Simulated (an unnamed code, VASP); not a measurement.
## Two plane-wave programs on MnO2

Contents of INCAR:

```
PREC = Accurate
ENCUT = 600
EDIFF = 1E-6
ISMEAR = 0
SIGMA = 0.0147
LREAL = F
LASPH = T
NELM = 200
ALGO = Normal
ISIF = 2
LWAVE = F
LCHARG = F
ISPIN = 2
MAGMOM = 2.5 -2.5 0 0 0 0
LORBIT = 11
LMAXMIX = 4
LDAU = T
LDAUTYPE = 2
LDAUL = 2 -1
LDAUU = 2.27 0
LDAUJ = 0 0
LDAUPRINT = 1
GGA = PE
NBANDS = 38
GGA_COMPAT = F
```

Contents of KPOINTS:

```
Automatic mesh
0
Gamma
  4 4 6
```

Contents of POSCAR:

```
MnO2
1.0
    4.4952209400      0.0000000000      0.0000000000
    0.0000000000      4.4952209400      0.0000000000
    0.0000000000      0.0000000000      2.9549410200
Mn O
2 4
Direct
    0.0000000000      0.0000000000      0.0000000000
    0.5000000000      0.5000000000      0.5000000000
    0.3040000000      0.3040000000      0.0000000000
    0.6960000000      0.6960000000      0.0000000000
    0.8040000000      0.1960000000      0.5000000000
    0.1960000000      0.8040000000      0.5000000000
```

Input for the unnamed code:

```yaml
crystal:
  lattice:
    - [4.49522094, 0.0, 0.0]
    - [0.0, 4.49522094, 0.0]
    - [0.0, 0.0, 2.95494102]
  atoms:
    - { symbol: Mn, position: [0.0, 0.0, 0.0], spin: 2.5 }
    - { symbol: Mn, position: [0.5, 0.5, 0.5], spin: -2.5 }
    - { symbol: O, position: [0.304, 0.304, 0.0] }
    - { symbol: O, position: [0.696, 0.696, 0.0] }
    - { symbol: O, position: [0.804, 0.196, 0.5] }
    - { symbol: O, position: [0.196, 0.804, 0.5] }
kpoints:
  mp_grid: { grid: [4, 4, 6], shift: [0, 0, 0] }
magnetization:
  spin_polarized: true
scf:
  occupations: { method: gaussian, width: 0.0147 }
  convergence: { dr2_threshold: 1.0e-09 }
hamiltonian:
  pseudopotentials: { kind: paw }
  xc: pbe
  hubbard:
    sites: [{ species: Mn, l: d, u_eff: 2.27 }]
    projectors: all-electron-ortho-atomic
basis:
  ecutwfc: 420
output:
  forces: true
  stress: true
  eigenvalues: true
  write_density: true
  write_potential: true
  elf: true
  volumetric_format: npy
```

Alike in both runs: task single point; functional PBE; k mesh 4 × 4 × 6; occupations gaussian, width 0.0147 eV; collinear spin; Hubbard terms Mn d U = 2.27 eV.

|  | VASP | unnamed code |
| --- | --- | --- |
| version | VASP 6.6.1 | unnamed code |
| potentials or method | VASP PAW PBE potentials, release 64 (Mn_pv, O), cutoff 600 eV | PAW plane waves |
| valence electrons in the cell | 50 | 54 |

The unnamed code gave:

```
gap on the k mesh at the Fermi level (eV)                     : 0.19
pressure (GPa)                                                : -9.9
traceless stress, the component that is largest in VASP (GPa) : -1.93
rms of the force components (eV/Å)                            : 0.176
net moment per atom (μB)                                      : 0.00
size of the moment on the site where the two differ most (μB) : 2.54
```

Question: Which values does VASP return?

Answer: gap on the k mesh at the Fermi level (eV): 0.16; pressure (GPa): -9.0; traceless stress, the component that is largest in VASP (GPa): -1.96; rms of the force components (eV/Å): 0.166; net moment per atom (μB): 0.00; size of the moment on the site where the two differ most (μB): 2.86.

Site moments also hang on the region over which each program counts them. The programs project onto different local orbitals, so the same U acts differently, and such runs can settle in different states. Atom by atom the forces differ by 0.010 eV/Å (rms over components). VASP's potentials hold 50 valence electrons a cell and the unnamed code's 54, so a difference there can come from the potentials and not from the codes. The unnamed code's warnings: stress scf threshold loose.
